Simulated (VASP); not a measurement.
Set up this calculation in VASP 6.6.1, as the native input.

| Item | Value |
| --- | --- |
| Task | single point |
| Functional | PBE |
| Dispersion | D3(BJ) |
| Potentials or basis | VASP PAW PBE potentials, release 64 (Ni, O) |
| Cutoff | 600 eV |
| k mesh | 13 × 13 × 13 |
| Occupations | fermi-dirac, width 0.15 eV |
| Spin | collinear spin, ferromagnetic start |
| Starting moments | [2.0, 0.0] μB |
| Hubbard terms | Ni d U = 3.0 eV |
| Dipole correction | no |
| Further INCAR settings | ALGO = Normal; EDIFF = 1e-06; NBANDS = 19 |

The structure of NiO lies in POSCAR:

```
NiO
1.0
    0.0000000000      2.0859000000      2.0859000000
    2.0859000000      0.0000000000      2.0859000000
    2.0859000000      2.0859000000      0.0000000000
Ni O
1 1
Direct
    0.0000000000      0.0000000000      0.0000000000
    0.5000000000      0.5000000000      0.5000000000
```

One way to write it, as run:

INCAR

```
PREC = Accurate
ENCUT = 600
EDIFF = 1E-6
ISMEAR = -1
SIGMA = 0.15
LREAL = F
LASPH = T
NELM = 200
ALGO = Normal
ISIF = 2
LWAVE = F
LCHARG = F
ISPIN = 2
MAGMOM = 2 0
LORBIT = 11
LMAXMIX = 4
LDAU = T
LDAUTYPE = 2
LDAUL = 2 -1
LDAUU = 3 0
LDAUJ = 0 0
LDAUPRINT = 1
GGA = PE
IVDW = 12
NBANDS = 19
GGA_COMPAT = F
```

KPOINTS

```
regular mesh
0
Gamma
  13 13 13
```

Potentials or basis: VASP PAW PBE potentials, release 64 (Ni, O).

Command:

```console
$ cat potpaw_PBE.64/Ni/POTCAR potpaw_PBE.64/O/POTCAR > POTCAR
$ mpirun -np 1 vasp_std > vasp.out
```

It gave:

The pressure is 3.1 GPa. The band gap on the k mesh is 0.85 eV (least direct gap 1.69 eV), the net moment is 2.00 μB per cell and the site moments are Ni +1.71; O +0.25 μB. The valence electrons inside the program's atomic spheres are Ni 8.98; O 5.02 and the dispersion energy per atom is -0.266 eV.

Caveat: the cell stands under pressure; an odd mesh through Γ misses points on the zone boundary, where band edges can lie; a cell with one magnetic atom can't hold antiferromagnetic order, which such compounds often take.

Wall time 2.7 min on 1 thread of Intel Xeon 8259CL, with other jobs on the host, peak memory 0.17 GiB.
